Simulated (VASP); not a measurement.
# GaP (F-43m) in VASP: notebook

GaP is run at these levels: LDA; tasks: single point, relaxation of the atoms.

Everything below comes from runs of VASP 6.6.1. Logs are shortened: lines on timing, memory, paths and dates and some standing lists are left out, and cuts for length are marked.

### Step 1. The cell of the first run

The structure is cubic, space group F-43m (No. 216). Conventional cell: a = 5.337 Å, b = 5.337 Å, c = 5.337 Å, α = 90.00°, β = 90.00°, γ = 90.00°. Ga (site symmetry -43m) has 4 P at 2.31 Å within 3.1 Å. Within 3.1 Å of P (site symmetry -43m) lie 4 Ga at 2.31 Å.

### Step 2. Single point, LDA (strained cell)

The input, INCAR:

```
PREC     = Accurate       # precision mode
ENCUT    = 500            # plane-wave cutoff, eV
EDIFF    = 1E-6           # SCF threshold, eV
ISMEAR   = 0              # smearing method
SIGMA    = 0.02           # smearing width, eV
LREAL    = F              # projectors in reciprocal space
LASPH    = T              # aspherical terms in the spheres
NELM     = 120            # most SCF steps
ALGO     = Normal         # electronic algorithm
ISIF     = 2              # what is computed and relaxed
LWAVE    = F              # write WAVECAR
LCHARG   = T              # write CHGCAR
GGA      = CA             # functional
LELF     = T              # ELF
LVHAR    = T            
NBANDS   = 16             # bands
GGA_COMPAT= F
```

The input, KPOINTS:

```
Automatic mesh
0
Gamma
  8 8 8
```

The input, POSCAR:

```
GaP
1.0
    0.0000000000      2.6686947164      2.6686947164
    2.6686947164      0.0000000000      2.6686947164
    2.6686947164      2.6686947164      0.0000000000
Ga P
1 1
Direct
    0.0000000000      0.0000000000      0.0000000000
    0.2500000000      0.2500000000      0.2500000000
```

Potentials or basis: VASP PAW LDA potentials, release 64 (Ga_d, P).

The run is started by

```console
> cat potpaw_LDA.64/Ga_d/POTCAR potpaw_LDA.64/P/POTCAR > POTCAR
> mpirun -np 1 vasp_std > vasp.out
```

OUTCAR:

```text
PREC = Accurate
   ENCUT = 500
   EDIFF = 1E-6
   ISMEAR = 0
   LREAL = F
   LASPH = T
   NELM = 120
   ISIF = 2
   GGA = CA

 ion  position               nearest neighbor table
   1  0.000  0.000  0.000-   2 2.31   2 2.31   2 2.31   2 2.31
   2  0.250  0.250  0.250-   1 2.31   1 2.31   1 2.31   1 2.31

  LATTYP: Found a face centered cubic cell.
 ALAT       =     5.3373894328

  Lattice vectors:

 A1 = (   0.0000000000,   2.6686947164,   2.6686947164)
 A2 = (   2.6686947164,   0.0000000000,   2.6686947164)
 A3 = (   2.6686947164,   2.6686947164,   0.0000000000)

Analysis of symmetry for initial positions (statically):
=====================================================================
 Subroutine PRICEL returns:
 Original cell was already a primitive cell.

 Routine SETGRP: Setting up the symmetry group for a
 face centered cubic supercell.

 Subroutine GETGRP returns: Found 24 space group operations
 (whereof 24 operations were pure point group operations)
 out of a pool of 48 trial point group operations.

The static configuration has the point symmetry T_d .

Analysis of symmetry for dynamics (positions and initial velocities):
=====================================================================
 Subroutine PRICEL returns:
 Original cell was already a primitive cell.

 Routine SETGRP: Setting up the symmetry group for a
 face centered cubic supercell.

 Subroutine GETGRP returns: Found 24 space group operations
 (whereof 24 operations were pure point group operations)
 out of a pool of 48 trial point group operations.

The dynamic configuration has the point symmetry T_d .

 Subroutine INISYM returns: Found 24 space group operations
 (whereof 24 operations are pure point group operations),
 and found     1 'primitive' translations

----------------------------------------------------------------------------------------

                                     Primitive cell

  volume of cell :      38.0125

  direct lattice vectors                    reciprocal lattice vectors
     0.000000000  2.668694716  2.668694716    -0.187357511  0.187357511  0.187357511
     2.668694716  0.000000000  2.668694716     0.187357511 -0.187357511  0.187357511
     2.668694716  2.668694716  0.000000000     0.187357511  0.187357511 -0.187357511

  length of vectors
     3.774104262  3.774104262  3.774104262     0.324512728  0.324512728  0.324512728

  position of ions in fractional coordinates (direct lattice)
     0.000000000  0.000000000  0.000000000
     0.250000000  0.250000000  0.250000000

  ion indices of the primitive-cell ions
   primitive index   ion index
                 1           1
                 2           2

----------------------------------------------------------------------------------------

 KPOINTS: Automatic mesh

Automatic generation of k-mesh.
 Grid dimensions read from file:
 generate k-points for:    8    8    8

 Generating k-lattice:

  Cartesian coordinates                     Fractional coordinates (reciprocal lattice)
    -0.023419689  0.023419689  0.023419689     0.125000000  0.000000000  0.000000000
     0.023419689 -0.023419689  0.023419689     0.000000000  0.125000000  0.000000000
     0.023419689  0.023419689 -0.023419689     0.000000000  0.000000000  0.125000000

  Length of vectors
     0.040564091  0.040564091  0.040564091

  Shift w.r.t. Gamma in fractional coordinates (k-lattice)
     0.000000000  0.000000000  0.000000000

 Subroutine IBZKPT returns following result:
 ===========================================

 Found     29 irreducible k-points:

 Following reciprocal coordinates:
            Coordinates               Weight
  0.000000  0.000000  0.000000      1.000000
  0.125000  0.000000  0.000000      8.000000
  0.250000  0.000000  0.000000      8.000000
  0.375000  0.000000  0.000000      8.000000
  0.500000  0.000000  0.000000      4.000000
  0.125000  0.125000  0.000000      6.000000
[... 16 lines left out ...]
  0.500000  0.250000  0.125000     48.000000
 -0.375000  0.250000  0.125000     24.000000
 [... further k-points ...]
   k-points           NKPTS =     29   k-points in BZ     NKDIM =     29   number of bands    NBANDS=     16
   number of dos      NEDOS =    301   number of ions     NIONS =      2
   total plane-waves  NPLWV =  21952
   dimension x,y,z NGX =    28 NGY =   28 NGZ =   28
   dimension x,y,z NGXF=    56 NGYF=   56 NGZF=   56
   ions per type =               1   1
   NGX,Y,Z   is equivalent  to a cutoff of  12.33, 12.33, 12.33 a.u.
   NGXF,Y,Z  is equivalent  to a cutoff of  24.67, 24.67, 24.67 a.u.
 SYSTEM =  unknown system
   PREC   = accura    normal or accurate (medium, high low for compatibility)
   ISTART =      0    job   : 0-new  1-cont  2-samecut
   ICHARG =      2    charge: 1-file 2-atom 10-const
   ISPIN  =      1    spin polarized calculation?
   LNONCOLLINEAR =      F non collinear calculations
   LSORBIT =      F    spin-orbit coupling
   LASPH  =      T    aspherical Exc in radial PAW
   ENCUT  =  500.0 eV  36.75 Ry    6.06 a.u.   6.88  6.88  6.88*2*pi/ulx,y,z
   NELM   =    120;   NELMIN=  2; NELMDL= -5     # of ELM steps
   EDIFF  = 0.1E-05   stopping-criterion for ELM
   LREAL  =      F    real-space projection
   EDIFFG = 0.1E-04   stopping-criterion for IOM
   NSW    =      0    number of steps for IOM
   IBRION =     -1    ionic relax: 0-MD 1-quasi-New 2-CG
   NFREE  =      0    steps in history (QN), initial steepest desc. (CG)
   ISIF   =      2    stress and relaxation
   ISYM   =      2    0-nonsym 1-usesym 2-fastsym
   POTIM  = 0.5000    time-step for ionic-motion
   TEBEG  =    0.0;   TEEND  =   0.0 temperature during run
   PSTRESS=    0.0 pullay stress
   NELECT =      18.0000    total number of electrons
   NUPDOWN=      -1.0000    fix difference up-down
   EMIN   =  10.00;   EMAX   =-10.00  energy-range for DOS
   EFERMI =   0.00;   METHOD = LEGACY
   ISMEAR =     0;   SIGMA  =   0.02  broadening in eV -4-tet -1-fermi 0-gaus
   EFERMI_NEDOS =   21; number of points for ismear=-14 and -15
   IALGO  =     38    algorithm
   IMIX   =      4    mixing-type and parameters
     AMIX     =   0.40;   BMIX     =  1.00
     AMIX_MAG =   1.60;   BMIX_MAG =  1.00
  volume/ion in A,a.u.               =      19.01       128.26
  Fermi-wavevector in a.u.,A,eV,Ry     =   1.276018  2.411324 22.153301  1.628222
  Thomas-Fermi vector in A             =   2.408698
   LORBIT       =      0    0 simple, 1 ext, 2 COOP (PROOUT), +10 PAW based schemes
   GGA     = CA    functional components
   LHFCALC =     F    Hartree Fock is set to
   AEXX    =    0.0000 exact exchange contribution
   IVDW    =     0    specifies the selected vdW correction
   LEPSILON=     F    determine dielectric tensor
   LRPA    =     F    only Hartree local field effects (RPA)
 non-spin polarized calculation
 Gauss-broadening in eV      SIGMA  =   0.02
  energy-cutoff  :      500.00
  volume of cell :       38.01
 maximum number of plane-waves:       982
   NGX = 13   NGY = 13   NGZ = 13

 number of electron      17.9999984 magnetization

 Free energy of the ion-electron system (eV)
  ---------------------------------------------------
  ext. energy  EPLUGINS =         0.00000000
  ---------------------------------------------------
  free energy    TOTEN  =       -10.43937520 eV

  energy without entropy =      -10.43937520  energy(sigma->0) =      -10.43937520

 E-fermi :   5.3252     XC(G=0): -10.4472

 val. band max:        5.1758462428   @ k =   0.0000   0.0000   0.0000
 cond. band min:       6.5406585008   @ k =   0.5000   0.5000   0.0000
 fundamental gap:      1.3648122579
 Fermi energy:         5.3252094959

 k-point     1 :       0.0000    0.0000    0.0000
  band No.  band energies     occupation
      1      -9.6538      2.00000
      2      -9.6538      2.00000
      3      -9.6538      2.00000
      4      -9.5352      2.00000
      5      -9.5352      2.00000
      6      -7.8247      2.00000
[... 8 lines left out ...]
     15      15.0612      0.00000
     16      15.0612      0.00000

 k-point     2 :       0.1250    0.0000    0.0000
  band No.  band energies     occupation
      1      -9.6707      2.00000
      2      -9.6481      2.00000
      3      -9.6481      2.00000
      4      -9.5353      2.00000
      5      -9.5353      2.00000
      6      -7.6050      2.00000
[... 8 lines left out ...]
     15      14.3612      0.00000
     16      14.9024      0.00000

 k-point     3 :       0.2500    0.0000    0.0000
  band No.  band energies     occupation
      1      -9.7070      2.00000
      2      -9.6360      2.00000
      3      -9.6360      2.00000
      4      -9.5338      2.00000
      5      -9.5338      2.00000
      6      -6.9806      2.00000
[... 8 lines left out ...]
     15      14.1641      0.00000
     16      15.0277      0.00000

 k-point     4 :       0.3750    0.0000    0.0000
  band No.  band energies     occupation
      1      -9.7388      2.00000
      2      -9.6270      2.00000
      3      -9.6270      2.00000
      4      -9.5292      2.00000
      5      -9.5292      2.00000
      6      -6.0937      2.00000
[... 8 lines left out ...]
     15      15.4481      0.00000
     16      15.4481      0.00000

 k-point     5 :       0.5000    0.0000    0.0000
  band No.  band energies     occupation
      1      -9.7511      2.00000
      2      -9.6242      2.00000
      3      -9.6242      2.00000
      4      -9.5262      2.00000
      5      -9.5262      2.00000
      6      -5.5269      2.00000
[... 8 lines left out ...]
     15      17.0438      0.00000
     16      17.0438      0.00000

 k-point     6 :       0.1250    0.1250    0.0000
  band No.  band energies     occupation
      1      -9.6811      2.00000
      2      -9.6427      2.00000
      3      -9.6427      2.00000
      4      -9.5405      2.00000
      5      -9.5313      2.00000
      6      -7.5325      2.00000
[... 8 lines left out ...]
     15      15.3066      0.00000
     16      15.3131      0.00000
[... 267 lines left out ...]
 k-point    21 :       0.5000    0.5000    0.0000
  band No.  band energies     occupation
      1      -9.7903      2.00000
      2      -9.5814      2.00000
      3      -9.5747      2.00000
      4      -9.5747      2.00000
      5      -9.5086      2.00000
      6      -4.5215      2.00000
[... 8 lines left out ...]
     15      17.7483      0.00000
     16      18.3833      0.00000

 k-point    22 :       0.3750    0.2500    0.1250
  band No.  band energies     occupation
      1      -9.7330      2.00000
      2      -9.6218      2.00000
      3      -9.6169      2.00000
      4      -9.5492      2.00000
      5      -9.5243      2.00000
      6      -6.4497      2.00000
[... 8 lines left out ...]
     15      16.4901      0.00000
     16      17.7922      0.00000

 k-point    23 :       0.5000    0.2500    0.1250
  band No.  band energies     occupation
      1      -9.7502      2.00000
      2      -9.6177      2.00000
      3      -9.6058      2.00000
      4      -9.5467      2.00000
      5      -9.5244      2.00000
      6      -5.6089      2.00000
[... 8 lines left out ...]
     15      16.9057      0.00000
     16      18.1836      0.00000

 k-point    24 :      -0.3750    0.2500    0.1250
  band No.  band energies     occupation
      1      -9.7566      2.00000
      2      -9.6172      2.00000
      3      -9.6020      2.00000
      4      -9.5422      2.00000
      5      -9.5265      2.00000
      6      -5.0784      2.00000
[... 8 lines left out ...]
     15      17.2750      0.00000
     16      17.9416      0.00000

 [... further k-points ...]

------------------------ aborting loop because EDIFF is reached ----------------------------------------

  FORCE on cell =-STRESS in cart. coord.  units (eV):
  Direction    XX          YY          ZZ          XY          YZ          ZX
  --------------------------------------------------------------------------------------
  -------------------------------------------------------------------------------------
  Total        0.7079141      0.7079141      0.7079141      0.0000000      0.0000000     -0.0000000
  in kB       29.8376398     29.8376398     29.8376398      0.0000000      0.0000000     -0.0000000
  external PRESSURE =      29.8376398 kB  Pullay stress =       0.0000000 kB

 VOLUME and BASIS-vectors are now :
 -----------------------------------------------------------------------------
  energy-cutoff  :      500.00
  volume of cell :       38.01
      direct lattice vectors                 reciprocal lattice vectors
     0.000000000  2.668694716  2.668694716    -0.187357511  0.187357511  0.187357511
     2.668694716  0.000000000  2.668694716     0.187357511 -0.187357511  0.187357511
     2.668694716  2.668694716  0.000000000     0.187357511  0.187357511 -0.187357511

 POSITION                                       TOTAL-FORCE (eV/Angst)
 -----------------------------------------------------------------------------------
      0.00000      0.00000      0.00000        -0.000000      0.000000      0.000000
      1.33435      1.33435      1.33435         0.000000     -0.000000     -0.000000
 -----------------------------------------------------------------------------------
    total drift:                                0.000001      0.000001      0.000000

  FREE ENERGIE OF THE ION-ELECTRON SYSTEM (eV)
  ---------------------------------------------------
  free  energy   TOTEN  =       -10.4393752006 eV

  energy  without entropy=      -10.4393752006  energy(sigma->0) =      -10.43937520
```

Wall time 11 s (1 thread of Intel Xeon 8481C, shared host); peak memory 0.14 GiB.

What came out:

```yaml
Free_energy: -10.4394 eV
Pressure: 3.0 GPa
Band_gap_on_the_k_mesh: 1.36 eV (least direct gap 2.16 eV)
```

Caveat: the cell differs from its parent crystal (strained cell).

### Step 3. Relaxation of the atoms, LDA (strained cell)

The input, INCAR:

```
SYSTEM = GaP
PREC = Accurate
ENCUT = 450
EDIFF = 1E-7
ISMEAR = 0
SIGMA = 0.02
LREAL = .FALSE.
LASPH = .TRUE.
NELM = 120
ALGO = Normal
ISIF = 2
LWAVE = .FALSE.
LCHARG = .FALSE.
GGA = CA
IBRION = 2
NSW = 60
EDIFFG = -0.002
GGA_COMPAT = .FALSE.
NELMIN = 4
```

The input, KPOINTS:

```
Automatic mesh
0
G
  8 8 8
  0 0 0
```

POSCAR is that of step 2.

Potentials or basis: VASP PAW LDA potentials, release 64 (Ga_d, P).

The run is started by

```console
> cat potpaw_LDA.64/Ga_d/POTCAR potpaw_LDA.64/P/POTCAR > POTCAR
> mpirun -np 1 vasp_std > vasp.out
```

Wall time 7.4 s (1 thread of Intel Xeon 8481C, shared host); peak memory 0.14 GiB.

Results (log left out):

| Item | Value |
| --- | --- |
| Free energy | -10.4390 eV |
| Pressure after relaxing | 3.0 GPa |
| Band gap on the k mesh | 1.36 eV (least direct gap 2.16 eV) |

Final structure:
```
Ga P
1.0
     0.00000    2.66869    2.66869
     2.66869    0.00000    2.66869
     2.66869    2.66869    0.00000
Ga P
1 1
Direct
  0.00000 0.00000 0.00000
  0.25000 0.25000 0.25000
```

Levels at points of the mesh, in eV from the valence-band top:
```tsv
k point	band 6	band 7	band 8	band 9	band 10	band 11	band 12	band 13
(0.00, 0.00, 0.00)	-13.00	0.00	0.00	0.00	2.16	3.77	3.77	3.77
(0.50, 0.00, 0.00)	-10.70	-7.08	-1.22	-1.22	1.71	4.61	4.61	8.16
(0.50, 0.50, 0.00)	-9.70	-7.15	-2.94	-2.94	1.36	1.61	10.93	10.93
```

Caveat: the cell differs from its parent crystal (strained cell); the relaxation stopped at its first step, so nothing moved. A k mesh can miss the band edges.

### Step 4. Single point, LDA

The input, INCAR:

```
PREC     = Accurate       # precision mode
ENCUT    = 500            # plane-wave cutoff, eV
EDIFF    = 1E-6           # SCF threshold, eV
ISMEAR   = 0              # smearing method
SIGMA    = 0.01           # smearing width, eV
LREAL    = F              # projectors in reciprocal space
LASPH    = T              # aspherical terms in the spheres
NELM     = 120            # most SCF steps
ALGO     = Normal         # electronic algorithm
ISIF     = 2              # what is computed and relaxed
LWAVE    = F              # write WAVECAR
LCHARG   = F              # write CHGCAR
GGA      = CA             # functional
NBANDS   = 16             # bands
GGA_COMPAT= F
```

The input, KPOINTS:

```
Automatic mesh
0
Gamma
  8 8 8
```

POSCAR is that of step 3.

The run is started by

```console
> cat potpaw_LDA.64/Ga_d/POTCAR potpaw_LDA.64/P/POTCAR > POTCAR
> mpirun -np 1 vasp_std > vasp.out
```

It took 13 s on 1 thread of Intel Xeon 8481C, shared host; peak memory 0.14 GiB.

Results (log left out):

```yaml
Free_energy: -10.4394 eV
Pressure: 3.0 GPa
Band_gap_on_the_k_mesh: 1.36 eV (least direct gap 2.16 eV)
```

Levels at points of the mesh, in eV from the valence-band top:
| k point | band 7 | band 8 | band 9 | band 10 | band 11 | band 12 |
| --- | --- | --- | --- | --- | --- | --- |
| (0.00, 0.00, 0.00) | 0.00 | 0.00 | 0.00 | 2.16 | 3.77 | 3.77 |
| (0.50, 0.00, 0.00) | -7.08 | -1.22 | -1.22 | 1.71 | 4.61 | 4.61 |
| (0.50, 0.50, 0.00) | -7.15 | -2.94 | -2.94 | 1.36 | 1.61 | 10.93 |

### Step 5. Summary

| task | cell | cutoff (eV) | smearing | gap on the mesh (eV) | pressure (GPa) |
| --- | --- | --- | --- | --- | --- |
| single point | as given | 500 | gaussian 0.02 eV | 1.36 | 3.0 |
| relaxation of the atoms | atoms relaxed | 450 | gaussian 0.02 eV | 1.36 | 3.0 |
| single point | as given | 500 | gaussian 0.01 eV | 1.36 | 3.0 |

Alike in all rows: level LDA; potentials or basis VASP PAW LDA potentials, release 64 (Ga_d, P); no spin polarisation; k mesh 8 × 8 × 8.

Caveats: the relaxation stopped at its first step, so nothing moved (at least some runs).

Total energies depend on the potentials used, so only differences within one code and one set of settings carry meaning.
